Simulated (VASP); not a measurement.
Set up this calculation in VASP 6.6.1, as the native input.

| Property | Result |
| --- | --- |
| Task | single point |
| Functional | PBE |
| Potentials or basis | VASP PAW PBE potentials, release 64 (Sn_d) |
| Cutoff | 520 eV |
| k mesh | 12 × 12 × 12 |
| Occupations | gaussian, width 0.1 eV |
| Spin | no spin polarisation |
| Dipole correction | no |
| Further INCAR settings | ALGO = Normal; EDIFF = 1e-06; NBANDS = 21 |

The structure of Sn lies in POSCAR:

```
Sn
1.0
    0.0000000000      3.3291058919      3.3291058919
    3.3291058919      0.0000000000      3.3291058919
    3.3291058919      3.3291058919      0.0000000000
Sn
2
Direct
    0.0000000000      0.0000000000      0.0000000000
    0.2500000000      0.2500000000      0.2500000000
```

This isn't the form of Sn at room conditions, which is tetragonal (white tin).

These files were run (other wordings do the same):

INCAR

```
SYSTEM = Sn
ALGO = Normal
EDIFF = 1E-6
ENCUT = 520
GGA = PE
ISIF = 2
ISMEAR = 0
LASPH = .TRUE.
LCHARG = .FALSE.
LREAL = .FALSE.
LWAVE = .FALSE.
NBANDS = 21
NELM = 60
PREC = Accurate
SIGMA = 0.1
```

KPOINTS

```
k-points
0
G
  12 12 12
  0 0 0
```

Potentials or basis: VASP PAW PBE potentials, release 64 (Sn_d).

Command:

```sh
$ cat potpaw_PBE.64/Sn_d/POTCAR > POTCAR
$ mpirun -np 1 vasp_std > vasp.out
```

Results of the run:

```yaml
Pressure: -0.1 GPa
Band_gap_on_the_k_mesh: zero (bands 14 and 15 overlap by 0.23 eV)
```

Caveat: spin-orbit coupling is left out, which moves the levels of the heavy elements.

Run time: 71 s on 1 thread of Oxide Virtual Turin-like Processor, with other jobs on the host, peak memory 0.22 GiB.
